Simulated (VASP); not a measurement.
Runs of VASP 6.6.1 on BeTe. The structure is that of space group F-43m (No. 216), or close to it. The cells are those of the table. 

```tsv
cell	k mesh	smearing	gap on the mesh (eV)	pressure (GPa)
a = 3.944 Å, angles 60.0°, 2 atoms	8 × 8 × 8	gaussian 0.01 eV	1.78	(a)
a = 3.984 Å, angles 60.0°, 2 atoms	8 × 8 × 8	gaussian 0.01 eV	1.86	-0.7
a = 3.964 Å, angles 60.0°, 2 atoms	8 × 8 × 8	gaussian 0.01 eV	1.82	0.2
a = 3.964 Å, angles 60.0°, 2 atoms	8 × 8 × 8	methfessel-paxton 0.001 eV	1.82	0.2
a = 3.954, b = 3.954, c = 3.964 Å, angles 59.9, 59.9, 60.2°, 2 atoms	8 × 8 × 8	gaussian 0.01 eV	1.76	0.5
a = 3.964 Å, angles 60.0°, 2 atoms	10 × 10 × 10	fermi-dirac 0.05 eV	1.82	0.2
a = 3.954 Å, angles 60.3°, 2 atoms	8 × 8 × 8	gaussian 0.01 eV	1.78	0.2
a = 3.974, b = 3.974, c = 3.964 Å, angles 60.1, 60.1, 59.8°, 2 atoms	8 × 8 × 8	gaussian 0.01 eV	1.81	(b)
```

Alike in all rows: task single point; level PBEsol; potentials or basis VASP PAW PBE potentials, release 64 (Be, Te); no spin polarisation; cutoff (eV) 600.

Q: Fill in the values left out.

A: (a) 1.2; (b) -0.1.

Caveats: the PAW data sets were made with another functional, which shifts forces and pressure a little; spin-orbit coupling is left out, which moves the levels of the heavy elements.

A k mesh can miss the band edges, and the runs leave out spin-orbit coupling on Te.

Time and hardware: 8 timed runs behind this (PBEsol single point; inputs of 2 atoms) took 14 to 27 s of wall time each (median 20 s), on one MPI rank of Intel Xeon 8259CL. Launch command: `mpirun -np 1 vasp_std > vasp.out`. The hosts were shared, so the times are rough.
